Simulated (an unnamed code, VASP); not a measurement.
# One calculation of WS2, two programs

The input POSCAR:

```
WS2
1.0
    3.2439172508      0.0000000000      0.0000000000
   -1.6219586254      2.8093147470      0.0000000000
    0.0000000000      0.0000000000     30.8325707176
W S
1 2
Direct
    0.3333333333      0.6666666667      0.2918991116
    0.6666666667      0.3333333333      0.3417929883
    0.6666666667      0.3333333333      0.2420052349
```

INCAR.step1

```
SYSTEM = WS2
ALGO = Normal
DIPOL = 0.5 0.5 0.292
EDIFF = 1E-4
ENCUT = 520
GGA = PE
GGA_COMPAT = .FALSE.
IDIPOL = 3
ISMEAR = 0
LASPH = .TRUE.
LCHARG = .FALSE.
LDIPOL = .TRUE.
LMAXMIX = 4
LNONCOLLINEAR = .TRUE.
LREAL = .FALSE.
LSORBIT = .TRUE.
LWAVE = .TRUE.
MAGMOM = 0 0 0 0 0 0 0 0 0
NBANDS = 39
NELM = 150
PREC = Accurate
SIGMA = 0.01
```

Contents of INCAR.step2:

```
SYSTEM = WS2
ALGO = Normal
DIPOL = 0.5 0.5 0.292
EDIFF = 1E-6
ENCUT = 520
GGA_COMPAT = .FALSE.
IDIPOL = 3
ISIF = 2
ISMEAR = 0
ISTART = 1
LASPH = .TRUE.
LCHARG = .FALSE.
LDIPOL = .TRUE.
LMAXMIX = 4
LMIXTAU = .TRUE.
LNONCOLLINEAR = .TRUE.
LORBIT = 11
LORBMOM = .TRUE.
LREAL = .FALSE.
LSORBIT = .TRUE.
LWAVE = .FALSE.
MAGMOM = 0 0 0 0 0 0 0 0 0
METAGGA = R2SCAN
NBANDS = 39
NELM = 150
PREC = Accurate
SIGMA = 0.01
```

File KPOINTS:

```
k-points
0
G
  12 12 1
  0 0 0
```

Input for the unnamed code:

```yaml
crystal:
  lattice:
    - [3.2439172508, 0.0, 0.0]
    - [-1.6219586254, 2.809314747, 0.0]
    - [0.0, 0.0, 30.8325707176]
  atoms:
    - { symbol: W, position: [0.3333333333, 0.6666666667, 0.2918991116] }
    - { symbol: S, position: [0.6666666667, 0.3333333333, 0.3417929883] }
    - { symbol: S, position: [0.6666666667, 0.3333333333, 0.2420052349] }
  periodic: [true, true, false]
kpoints:
  mp_grid: { grid: [12, 12, 1] }
  band_path:
    path: [[0.0, 0.0, 0.0], [0.5, 0.0, 0.0], [0.3333333333, 0.3333333333, 0.0]]
    npoints: 1
hamiltonian:
  xc: r2scan
scf:
  occupations: { method: fixed }
  n_extra_bands: 8
magnetization:
  noncollinear: true
  spin_orbit: true
output:
  forces: true
  stress: true
  eigenvalues: true
  write_density: true
  write_potential: true
  elf: true
  volumetric_format: npy
```

Change from the starting cell: hydrostatic strain +2.0%.

Alike in both runs: task single point; functional r2SCAN; k mesh 12 × 12 × 1; non-collinear spin, spin-orbit coupling.

|  | VASP | unnamed code |
| --- | --- | --- |
| version | VASP 6.6.1 | unnamed code |
| potentials or method | VASP PAW PBE potentials, release 64 (W_sv, S) | plane waves, PAW |
| plane-wave cutoff (eV) | 520 | 500 |
| occupations | gaussian, width 0.01 eV | fixed |
| valence electrons in the cell | 26 | 26 |

```tsv
	VASP	unnamed code	unnamed code less VASP
rms of the force components (eV/Å)	0.021	0.000	-0.0212
```

VASP's potentials were made for PBE, not for r2SCAN. Atom by atom the forces differ by 0.021 eV/Å (rms over components). The unnamed code's warnings: xc potential rough in thin density.

Cost of the runs:

- unnamed code: 8.2 s of wall time on 1 NVIDIA H100 GPU, with 2 threads of an AMD EPYC 7R13 (Zen 3).

Each time is that of a single run on a host shared with other jobs, which can slow it. A run may also have computed things that aren't shown. The unnamed code was a development build. These times show the scale of the cost.
